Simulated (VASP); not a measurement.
# BN (P6_3/mmc) in VASP: notebook

Runs on BN. Level: LDA. Tasks: single point.

All numbers are computed with VASP 6.6.1; they aren't measurements. Logs are shortened: lines on timing, memory, paths and dates and some standing lists are left out, and cuts for length are marked.

## 1. The cell of the first run

The structure is hexagonal, space group P6_3/mmc (No. 194). Conventional cell: a = 2.489 Å, b = 2.489 Å, c = 6.494 Å, α = 90.00°, β = 90.00°, γ = 120.00°. Within 1.9 Å of B (site symmetry -6m2) lie 3 N at 1.44 Å. Within 1.9 Å of N (site symmetry -6m2) lie 3 B at 1.44 Å.

## 2. Single point, LDA

Input file INCAR:

```
SYSTEM = BN
ALGO = Normal
EDIFF = 1E-6
ENCUT = 600
GGA = CA
GGA_COMPAT = .FALSE.
ISIF = 2
ISMEAR = -1
LASPH = .TRUE.
LCHARG = .FALSE.
LREAL = .FALSE.
LWAVE = .FALSE.
NBANDS = 16
NELM = 120
PREC = Accurate
SIGMA = 0.1
```

Input file KPOINTS:

```
k-points
0
G
  14 14 6
  0 0 0
```

Input file POSCAR:

```
BN
1.0
    2.4889407241      0.0000000000      0.0000000000
   -1.2444703620      2.1554858956      0.0000000000
    0.0000000000      0.0000000000      6.4943197696
B N
2 2
Direct
    0.3333333333      0.6666666667      0.2500000000
    0.6666666667      0.3333333333      0.7500000000
    0.3333333333      0.6666666667      0.7500000000
    0.6666666667      0.3333333333      0.2500000000
```

Potentials or basis: VASP PAW LDA potentials, release 64 (B, N).

Command:

```sh
$ cat potpaw_LDA.64/B/POTCAR potpaw_LDA.64/N/POTCAR > POTCAR
$ mpirun -np 1 vasp_std > vasp.out
```

OUTCAR:

```text
SYSTEM = BN
   EDIFF = 1E-6
   ENCUT = 600
   GGA = CA
   ISIF = 2
   ISMEAR = -1
   LASPH = .TRUE.
   LREAL = .FALSE.
   NELM = 120
   PREC = Accurate

 ion  position               nearest neighbor table
   1  0.333  0.667  0.250-   4 1.44   4 1.44   4 1.44
   2  0.667  0.333  0.750-   3 1.44   3 1.44   3 1.44
   3  0.333  0.667  0.750-   2 1.44   2 1.44   2 1.44
   4  0.667  0.333  0.250-   1 1.44   1 1.44   1 1.44

  LATTYP: Found a hexagonal cell.
 ALAT       =     2.4889407241
 C/A-ratio  =     2.6092705651

  Lattice vectors:

 A1 = (   2.4889407241,   0.0000000000,   0.0000000000)
 A2 = (  -1.2444703620,   2.1554858956,   0.0000000000)
 A3 = (   0.0000000000,   0.0000000000,   6.4943197696)

Analysis of symmetry for initial positions (statically):
=====================================================================
 Subroutine PRICEL returns:
 Original cell was already a primitive cell.

 Routine SETGRP: Setting up the symmetry group for a
 hexagonal supercell.

 Subroutine GETGRP returns: Found 24 space group operations
 (whereof 12 operations were pure point group operations)
 out of a pool of 24 trial point group operations.

The static configuration has the point symmetry D_3d.
 The point group associated with its full space group is D_6h.

Analysis of symmetry for dynamics (positions and initial velocities):
=====================================================================
 Subroutine PRICEL returns:
 Original cell was already a primitive cell.

 Routine SETGRP: Setting up the symmetry group for a
 hexagonal supercell.

 Subroutine GETGRP returns: Found 24 space group operations
 (whereof 12 operations were pure point group operations)
 out of a pool of 24 trial point group operations.

The dynamic configuration has the point symmetry D_3d.
 The point group associated with its full space group is D_6h.

 Subroutine INISYM returns: Found 24 space group operations
 (whereof 12 operations are pure point group operations),
 and found     1 'primitive' translations

----------------------------------------------------------------------------------------

                                     Primitive cell

  volume of cell :      34.8412

  direct lattice vectors                    reciprocal lattice vectors
     2.488940724  0.000000000  0.000000000     0.401777347  0.231966259  0.000000000
    -1.244470362  2.155485896  0.000000000     0.000000000  0.463932518  0.000000000
     0.000000000  0.000000000  6.494319770     0.000000000  0.000000000  0.153980715

  length of vectors
     2.488940724  2.488940724  6.494319770     0.463932518  0.463932518  0.153980715

  position of ions in fractional coordinates (direct lattice)
     0.333333333  0.666666667  0.250000000
     0.666666667  0.333333333  0.750000000
     0.333333333  0.666666667  0.750000000
     0.666666667  0.333333333  0.250000000

  ion indices of the primitive-cell ions
   primitive index   ion index
                 1           1
                 2           2
                 3           3
                 4           4

----------------------------------------------------------------------------------------

 KPOINTS: k-points

Automatic generation of k-mesh.
 Grid dimensions read from file:
 generate k-points for:   14   14    6

 Generating k-lattice:

  Cartesian coordinates                     Fractional coordinates (reciprocal lattice)
     0.028698382  0.016569019  0.000000000     0.071428571  0.000000000  0.000000000
     0.000000000  0.033138037  0.000000000     0.000000000  0.071428571  0.000000000
     0.000000000  0.000000000  0.025663452     0.000000000  0.000000000  0.166666667

  Length of vectors
     0.033138037  0.033138037  0.025663452

  Shift w.r.t. Gamma in fractional coordinates (k-lattice)
     0.000000000  0.000000000  0.000000000

 Subroutine IBZKPT returns following result:
 ===========================================

 Found     96 irreducible k-points:

 Following reciprocal coordinates:
            Coordinates               Weight
  0.000000  0.000000  0.000000      1.000000
  0.071429  0.000000  0.000000      6.000000
  0.142857  0.000000  0.000000      6.000000
  0.214286  0.000000  0.000000      6.000000
  0.285714  0.000000  0.000000      6.000000
  0.357143  0.000000  0.000000      6.000000
[... 16 lines left out ...]
  0.285714  0.285714  0.000000      6.000000
  0.357143  0.285714  0.000000      6.000000
 [... further k-points ...]
   k-points           NKPTS =     96   k-points in BZ     NKDIM =     96   number of bands    NBANDS=     16
   number of dos      NEDOS =    301   number of ions     NIONS =      4
   total plane-waves  NPLWV =  21600
   dimension x,y,z NGX =    20 NGY =   20 NGZ =   54
   dimension x,y,z NGXF=    40 NGYF=   40 NGZF=  108
   ions per type =               2   2
   NGX,Y,Z   is equivalent  to a cutoff of  13.36, 13.36, 13.82 a.u.
   NGXF,Y,Z  is equivalent  to a cutoff of  26.72, 26.72, 27.65 a.u.
 SYSTEM =  BN
   PREC   = accura    normal or accurate (medium, high low for compatibility)
   ISTART =      0    job   : 0-new  1-cont  2-samecut
   ICHARG =      2    charge: 1-file 2-atom 10-const
   ISPIN  =      1    spin polarized calculation?
   LNONCOLLINEAR =      F non collinear calculations
   LSORBIT =      F    spin-orbit coupling
   LASPH  =      T    aspherical Exc in radial PAW
   ENCUT  =  600.0 eV  44.10 Ry    6.64 a.u.   4.97  4.97 12.97*2*pi/ulx,y,z
   NELM   =    120;   NELMIN=  2; NELMDL= -5     # of ELM steps
   EDIFF  = 0.1E-05   stopping-criterion for ELM
   LREAL  =      F    real-space projection
   EDIFFG = 0.1E-04   stopping-criterion for IOM
   NSW    =      0    number of steps for IOM
   IBRION =     -1    ionic relax: 0-MD 1-quasi-New 2-CG
   NFREE  =      0    steps in history (QN), initial steepest desc. (CG)
   ISIF   =      2    stress and relaxation
   ISYM   =      2    0-nonsym 1-usesym 2-fastsym
   POTIM  = 0.5000    time-step for ionic-motion
   TEBEG  =    0.0;   TEEND  =   0.0 temperature during run
   PSTRESS=    0.0 pullay stress
   NELECT =      16.0000    total number of electrons
   NUPDOWN=      -1.0000    fix difference up-down
   EMIN   =  10.00;   EMAX   =-10.00  energy-range for DOS
   EFERMI =   0.00;   METHOD = LEGACY
   ISMEAR =    -1;   SIGMA  =   0.10  broadening in eV -4-tet -1-fermi 0-gaus
   EFERMI_NEDOS =   21; number of points for ismear=-14 and -15
   IALGO  =     38    algorithm
   IMIX   =      4    mixing-type and parameters
     AMIX     =   0.40;   BMIX     =  1.00
     AMIX_MAG =   1.60;   BMIX_MAG =  1.00
  volume/ion in A,a.u.               =       8.71        58.78
  Fermi-wavevector in a.u.,A,eV,Ry     =   1.263040  2.386799 21.704958  1.595269
  Thomas-Fermi vector in A             =   2.396417
   LORBIT       =      0    0 simple, 1 ext, 2 COOP (PROOUT), +10 PAW based schemes
   GGA     = CA    functional components
   LHFCALC =     F    Hartree Fock is set to
   AEXX    =    0.0000 exact exchange contribution
   IVDW    =     0    specifies the selected vdW correction
   LEPSILON=     F    determine dielectric tensor
   LRPA    =     F    only Hartree local field effects (RPA)
 non-spin polarized calculation
  energy-cutoff  :      600.00
  volume of cell :       34.84
 maximum number of plane-waves:      1187
 NGX is ok and might be reduce to    20

 number of electron      16.0000001 magnetization

 Free energy of the ion-electron system (eV)
  ---------------------------------------------------
  ext. energy  EPLUGINS =         0.00000000
  ---------------------------------------------------
  free energy    TOTEN  =       -38.58524898 eV

  energy without entropy =      -38.58524897  energy(sigma->0) =      -38.58524897

 E-fermi :   4.5266     XC(G=0): -10.6979

 val. band max:        2.4350372721   @ k =   0.3571   0.2857   0.0000
 cond. band min:       6.4824687996   @ k =   0.5000   0.0000   0.0000
 fundamental gap:      4.0474315275
 Fermi energy:         4.5266418697

 k-point     1 :       0.0000    0.0000    0.0000
  band No.  band energies     occupation
      1     -15.3110      2.00000
      2     -14.9416      2.00000
      3      -4.1121      2.00000
      4      -1.6668      2.00000
      5       1.0905      2.00000
      6       1.0905      2.00000
[... 8 lines left out ...]
     15      15.1638      0.00000
     16      15.4950      0.00000

 k-point     2 :       0.0714    0.0000    0.0000
  band No.  band energies     occupation
      1     -15.2093      2.00000
      2     -14.8441      2.00000
      3      -3.9717      2.00000
      4      -1.5417      2.00000
      5       0.6796      2.00000
      6       0.7221      2.00000
[... 8 lines left out ...]
     15      15.1108      0.00000
     16      15.4861      0.00000

 k-point     3 :       0.1429    0.0000    0.0000
  band No.  band energies     occupation
      1     -14.9078      2.00000
      2     -14.5552      2.00000
      3      -3.5537      2.00000
      4      -1.1723      2.00000
      5      -0.4094      2.00000
      6      -0.3620      2.00000
[... 8 lines left out ...]
     15      15.8071      0.00000
     16      16.3021      0.00000

 k-point     4 :       0.2143    0.0000    0.0000
  band No.  band energies     occupation
      1     -14.4191      2.00000
      2     -14.0883      2.00000
      3      -2.8700      2.00000
      4      -1.8818      2.00000
      5      -1.8153      2.00000
      6      -0.5771      2.00000
[... 8 lines left out ...]
     15      17.4762      0.00000
     16      17.6117      0.00000

 k-point     5 :       0.2857    0.0000    0.0000
  band No.  band energies     occupation
      1     -13.7713      2.00000
      2     -13.4737      2.00000
      3      -3.4695      2.00000
      4      -3.3790      2.00000
      5      -1.9475      2.00000
      6      -0.8691      2.00000
[... 8 lines left out ...]
     15      18.0737      0.00000
     16      19.6085      0.00000

 k-point     6 :       0.3571    0.0000    0.0000
  band No.  band energies     occupation
      1     -13.0268      2.00000
      2     -12.7800      2.00000
      3      -4.9523      2.00000
      4      -4.8456      2.00000
      5      -1.3594      2.00000
      6      -1.2829      2.00000
[... 8 lines left out ...]
     15      17.9995      0.00000
     16      21.7704      0.00000
[... 267 lines left out ...]
 k-point    21 :       0.2857    0.2143    0.0000
  band No.  band energies     occupation
      1     -12.1703      2.00000
      2     -11.9931      2.00000
      3      -5.3538      2.00000
      4      -5.2839      2.00000
      5      -3.3562      2.00000
      6      -3.2865      2.00000
[... 8 lines left out ...]
     15      17.3665      0.00000
     16      19.5932      0.00000

 k-point    22 :       0.3571    0.2143    0.0000
  band No.  band energies     occupation
      1     -11.6777      2.00000
      2     -11.5881      2.00000
      3      -5.9774      2.00000
      4      -5.8699      2.00000
      5      -3.6866      2.00000
      6      -3.6029      2.00000
[... 8 lines left out ...]
     15      17.8015      0.00000
     16      20.0806      0.00000

 k-point    23 :       0.2857    0.2857    0.0000
  band No.  band energies     occupation
      1     -11.6418      2.00000
      2     -11.5399      2.00000
      3      -5.6784      2.00000
      4      -5.5667      2.00000
      5      -4.1549      2.00000
      6      -4.1228      2.00000
[... 8 lines left out ...]
     15      18.6779      0.00000
     16      19.9347      0.00000

 k-point    24 :       0.3571    0.2857    0.0000
  band No.  band energies     occupation
      1     -11.4068      2.00000
      2     -11.3724      2.00000
      3      -5.8068      2.00000
      4      -5.6423      2.00000
      5      -4.4797      2.00000
      6      -4.4386      2.00000
[... 8 lines left out ...]
     15      19.3683      0.00000
     16      19.3909      0.00000

 [... further k-points ...]

------------------------ aborting loop because EDIFF is reached ----------------------------------------

  FORCE on cell =-STRESS in cart. coord.  units (eV):
  Direction    XX          YY          ZZ          XY          YZ          ZX
  --------------------------------------------------------------------------------------
  -------------------------------------------------------------------------------------
  Total        0.1221305      0.1221305     -0.0601697      0.0000000      0.0000000      0.0000000
  in kB        5.6161832      5.6161832     -2.7669119      0.0000000      0.0000000      0.0000000
  external PRESSURE =       2.8218181 kB  Pullay stress =       0.0000000 kB

 VOLUME and BASIS-vectors are now :
 -----------------------------------------------------------------------------
  energy-cutoff  :      600.00
  volume of cell :       34.84
      direct lattice vectors                 reciprocal lattice vectors
     2.488940724  0.000000000  0.000000000     0.401777347  0.231966259  0.000000000
    -1.244470362  2.155485896  0.000000000     0.000000000  0.463932518  0.000000000
     0.000000000  0.000000000  6.494319770     0.000000000  0.000000000  0.153980715

 POSITION                                       TOTAL-FORCE (eV/Angst)
 -----------------------------------------------------------------------------------
     -0.00000      1.43699      1.62358        -0.000000      0.000000      0.000000
      1.24447      0.71850      4.87074         0.000000     -0.000000      0.000000
     -0.00000      1.43699      4.87074        -0.000000     -0.000000      0.000000
      1.24447      0.71850      1.62358         0.000000      0.000000      0.000000
 -----------------------------------------------------------------------------------
    total drift:                                0.000000     -0.000000      0.000000

  FREE ENERGIE OF THE ION-ELECTRON SYSTEM (eV)
  ---------------------------------------------------
  free  energy   TOTEN  =       -38.5852489750 eV

  energy  without entropy=      -38.5852489746  energy(sigma->0) =      -38.58524897
```

Wall time 31 s (1 thread of Intel Xeon 8481C, shared host); peak memory 0.17 GiB.

Results:

```
Free energy            : -38.5852 eV
Pressure               : 0.3 GPa
Band gap on the k mesh : 4.05 eV (least direct gap 4.47 eV)
```

Levels at points of the mesh, in eV from the valence-band top:
```
           k point  band 6  band 7  band 8  band 9  band 10  band 11
(0.00, 0.00, 0.00)   -1.34   -1.30   -1.30    5.07    10.35    11.55
(0.50, 0.00, 0.00)   -4.13   -1.59   -0.42    4.05     5.64     9.63
(0.00, 0.00, 0.50)   -1.32   -1.32   -1.32    7.63     7.63    11.62
(0.50, 0.00, 0.50)   -4.17   -0.98   -0.98    4.56     4.56    10.08
```

A k mesh can miss the band edges.

## 3. Single point, LDA

Input file INCAR:

```
SYSTEM = BN
PREC = Accurate ; ENCUT = 600
EDIFF = 1E-6 ; ISMEAR = 0
SIGMA = 0.01 ; LREAL = .FALSE.
LASPH = .TRUE. ; NELM = 120
ALGO = Normal ; ISIF = 2
LWAVE = .FALSE. ; LCHARG = .TRUE.
GGA = CA ; LELF = .TRUE.
LVHAR = .TRUE. ; NBANDS = 16
GGA_COMPAT = .FALSE.
```

Input file KPOINTS:

```
Automatic mesh
0
G
  10 10 4
  0 0 0
```

POSCAR is that of step 2.

Potentials or basis: VASP PAW LDA potentials, release 64 (B, N).

Command:

```sh
$ cat potpaw_LDA.64/B/POTCAR potpaw_LDA.64/N/POTCAR > POTCAR
$ mpirun -np 1 vasp_std > vasp.out
```

Wall time 17 s (1 thread of Intel Xeon 8481C, shared host); peak memory 0.15 GiB.

Results (log left out):

```yaml
Free_energy: -38.5853 eV
Pressure: 0.3 GPa
Band_gap_on_the_k_mesh: 4.01 eV (least direct gap 4.47 eV)
```

Stress tensor (GPa, compression positive):
```
 0.56  0.00  0.00
 0.00  0.56  0.00
 0.00  0.00 -0.28
```

Levels at points of the mesh, in eV from the valence-band top:
```
           k point  band 5  band 6  band 7  band 8  band 9  band 10  band 11  band 12
(0.00, 0.00, 0.00)   -1.38   -1.38   -1.33   -1.33    5.03    10.32    11.51    11.51
(0.50, 0.00, 0.00)   -4.25   -4.17   -1.63   -0.46    4.01     5.60     9.60    10.06
(0.00, 0.00, 0.50)   -1.36   -1.36   -1.36   -1.36    7.60     7.60    11.58    11.58
(0.50, 0.00, 0.50)   -4.21   -4.21   -1.01   -1.01    4.53     4.53    10.05    10.05
```

## 4. Single point, LDA (z stretched by +0.5 %, x and y held)

Input file INCAR:

```
ALGO = Normal
EDIFF = 1E-6
ENCUT = 600
GGA = CA
GGA_COMPAT = False
ISIF = 2
ISMEAR = 0
LASPH = True
LCHARG = False
LREAL = False
LWAVE = False
NBANDS = 16
NELM = 120
PREC = Accurate
SIGMA = 0.01
```

Input file KPOINTS:

```
k-points
0
Gamma
  10 10 4
```

Changes to POSCAR since step 3:

```diff
@@ -4,3 +4,3 @@
    -1.2444703620      2.1554858956      0.0000000000
-    0.0000000000      0.0000000000      6.4943197696
+    0.0000000000      0.0000000000      6.5267913685
 B N
```

Command:

```sh
$ cat potpaw_LDA.64/B/POTCAR potpaw_LDA.64/N/POTCAR > POTCAR
$ mpirun -np 1 vasp_std > vasp.out
```

Run time: 13 s. Hardware: 1 thread of Intel Xeon 8481C, shared host; peak memory 0.15 GiB.

Results (log left out):

```
Free energy            : -38.5851 eV
Pressure               : 0.2 GPa
Band gap on the k mesh : 4.02 eV (least direct gap 4.49 eV)
```

Stress tensor (GPa, compression positive):
```
 0.55  0.00  0.00
 0.00  0.55  0.00
 0.00  0.00 -0.41
```

Levels at points of the mesh, in eV from the valence-band top:
| k point | band 6 | band 7 | band 8 | band 9 | band 10 | band 11 |
| --- | --- | --- | --- | --- | --- | --- |
| (0.00, 0.00, 0.00) | -1.38 | -1.33 | -1.33 | 5.00 | 10.25 | 11.52 |
| (0.50, 0.00, 0.00) | -4.17 | -1.61 | -0.47 | 4.02 | 5.58 | 9.59 |
| (0.00, 0.00, 0.50) | -1.36 | -1.36 | -1.36 | 7.54 | 7.54 | 11.59 |
| (0.50, 0.00, 0.50) | -4.21 | -1.01 | -1.01 | 4.53 | 4.53 | 10.05 |

Caveat: the cell differs from its parent crystal (z stretched by +0.5 %, x and y held). A k mesh can miss the band edges.

## 5. Single point, LDA

This run uses another cell than the first one, of 8.84 Å³/atom.

Input file INCAR:

```
  ALGO = Normal
  EDIFF = 1E-6
  ENCUT = 600
  GGA = CA
  GGA_COMPAT = F
  ISIF = 2
  ISMEAR = 0
  LASPH = T
  LCHARG = F
  LREAL = F
  LWAVE = F
  NBANDS = 16
  NELM = 120
  PREC = Accurate
  SIGMA = 0.01
```

KPOINTS is that of step 4.

Changes to POSCAR since step 4:

```diff
@@ -2,4 +2,4 @@
 1.0
-    2.4889407241      0.0000000000      0.0000000000
-   -1.2444703620      2.1554858956      0.0000000000
+    2.5013854277      0.0000000000      0.0000000000
+   -1.2506927139      2.1662633251      0.0000000000
     0.0000000000      0.0000000000      6.5267913685
```

Command:

```sh
$ cat potpaw_LDA.64/B/POTCAR potpaw_LDA.64/N/POTCAR > POTCAR
$ mpirun -np 1 vasp_std > vasp.out
```

Wall time 15 s (1 thread of Intel Xeon 8481C, shared host); peak memory 0.14 GiB.

Results (log left out):

| Quantity | Value |
| --- | --- |
| Free energy | -38.5809 eV |
| Pressure | -3.5 GPa |
| Band gap on the k mesh | 4.00 eV (least direct gap 4.45 eV) |

Stress tensor (GPa, compression positive):
```
-4.99  0.00  0.00
 0.00 -4.99  0.00
 0.00  0.00 -0.43
```

Levels at points of the mesh, in eV from the valence-band top:
```
           k point  band 5  band 6  band 7  band 8  band 9  band 10  band 11  band 12
(0.00, 0.00, 0.00)   -1.40   -1.40   -1.35   -1.35    5.00    10.20    11.39    11.39
(0.50, 0.00, 0.00)   -4.22   -4.15   -1.60   -0.45    4.00     5.55     9.46     9.90
(0.00, 0.00, 0.50)   -1.37   -1.37   -1.37   -1.37    7.52     7.52    11.46    11.46
(0.50, 0.00, 0.50)   -4.19   -4.19   -1.00   -1.00    4.50     4.50     9.89     9.89
```

Caveat: the cell stands under tension. A k mesh can miss the band edges.

## 6. Summary

| cell | k mesh | smearing | gap on the mesh (eV) | pressure (GPa) |
| --- | --- | --- | --- | --- |
| a = 2.489, b = 2.489, c = 6.494 Å, angles 90.0, 90.0, 120.0°, 4 atoms | 14 × 14 × 6 | fermi-dirac 0.1 eV | 4.05 | 0.3 |
| a = 2.489, b = 2.489, c = 6.494 Å, angles 90.0, 90.0, 120.0°, 4 atoms | 10 × 10 × 4 | gaussian 0.01 eV | 4.01 | 0.3 |
| a = 2.489, b = 2.489, c = 6.527 Å, angles 90.0, 90.0, 120.0°, 4 atoms | 10 × 10 × 4 | gaussian 0.01 eV | 4.02 | 0.2 |
| a = 2.501, b = 2.501, c = 6.527 Å, angles 90.0, 90.0, 120.0°, 4 atoms | 10 × 10 × 4 | gaussian 0.01 eV | 4.00 | -3.5 |

Alike in all rows: task single point; level LDA; potentials or basis VASP PAW LDA potentials, release 64 (B, N); no spin polarisation; cutoff (eV) 600.

Caveats: the cell stands under tension (at least some runs).

Total energies depend on the potentials used, so only differences within one code and one set of settings carry meaning.
